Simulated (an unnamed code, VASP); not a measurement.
SnO in VASP and in the unnamed code

```xyz
8
Lattice="3.8202 0.0000 0.0000 0.0000 3.8202 0.0000 0.0000 0.0000 22.2261" Properties=species:S:1:pos:R:3 pbc="T T T"
Sn    1.9101    0.0000    4.5000
Sn    0.0000    1.9101    6.8630
Sn    0.0000    3.8202   10.8630
Sn   -1.9101    5.7303   13.2261
O     0.0000    0.0000    5.6815
O     1.9101    1.9101    5.6815
O    -1.9101    3.8202   12.0446
O     0.0000    5.7303   12.0446
```

Alike in both runs: task single point; functional PBE; dispersion D3(BJ); k mesh 7 × 7 × 1; occupations gaussian, width 0.05 eV; no spin polarisation.

|  | VASP | unnamed code |
| --- | --- | --- |
| version | VASP 6.6.1 | unnamed code |
| potentials or method | VASP PAW PBE potentials, release 64 (Sn_d, O) | scalar-relativistic, plane waves, PAW |
| plane-wave cutoff (eV) | 520 | 420 |
| valence electrons in the cell | 80 | 80 |

|  | VASP | unnamed code | unnamed code less VASP |
| --- | --- | --- | --- |
| gap on the k mesh at the Fermi level (eV) | 2.32 | 2.33 | +0.006 |
| least direct gap on the mesh (eV) | 2.53 | 2.56 | +0.038 |
| rms of the force components (eV/Å) | 0.042 | 0.010 | -0.0324 |

Run times:

|  | VASP | unnamed code |
| --- | --- | --- |
| wall time | not given | 24 s |
| run on | 1 core | 1 thread |
| processor | virtual AMD Turin | Arm Neoverse V2 |
| launch command | `mpirun -np 1 vasp_std > vasp.out` | `dft run input.yaml --threads 1 --pin off --max-ram 3072MiB --backend cpu --events-out ev --progress --plain --runs-dir out` |

Each run was timed once on a host shared with other jobs, which can slow it. A time includes anything else that the run computed. The unnamed code was a development build. These times show the scale of the cost.
